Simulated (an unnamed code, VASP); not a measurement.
## One calculation of Be, two programs

```
Be
1.0
    -1.25018    1.25018    1.25018
     1.25018   -1.25018    1.25018
     1.25018    1.25018   -1.25018
Be
1
Direct
  0.00000 0.00000 0.00000
```

Alike in both runs: functional PBE; k mesh 30 × 30 × 30; occupations gaussian, width 0.1 eV; no spin polarisation.

The unnamed code relaxed the structure, and its values are those at the end. VASP's run is a single point on that final structure, the one shown.

|  | VASP | unnamed code |
| --- | --- | --- |
| version | VASP 6.6.1 | unnamed code |
| potentials or method | VASP PAW PBE potentials, release 64 (Be) | scalar-relativistic, plane waves, PAW |
| plane-wave cutoff (eV) | 520 | 420 |
| valence electrons in the cell | 2 | 2 |

The unnamed code gave:

* gap on the k mesh at the Fermi level (eV): none
* pressure (GPa): 0.0

Q: Estimate VASP's values.

A: gap on the k mesh at the Fermi level (eV): none; pressure (GPa): 0.1.

A gap of «none» marks a metal or a gap that the smearing closes. With one functional, cell and mesh, what is left measures potentials, basis and numerics.

Time and hardware:

- unnamed code: 25 s of wall time on 1 thread of an Intel Xeon at 2.5 GHz (Skylake/Cascade Lake), started by `dft run input.yaml --threads 1 --pin off --max-ram 2560MiB --backend cpu --events-out ev --progress --plain --runs-dir out`.

Each time is that of a single run on a shared host, so it is rough. The unnamed code's time covers its whole relaxation, of 3 steps. The unnamed code was a development build. These times show the scale of the cost.
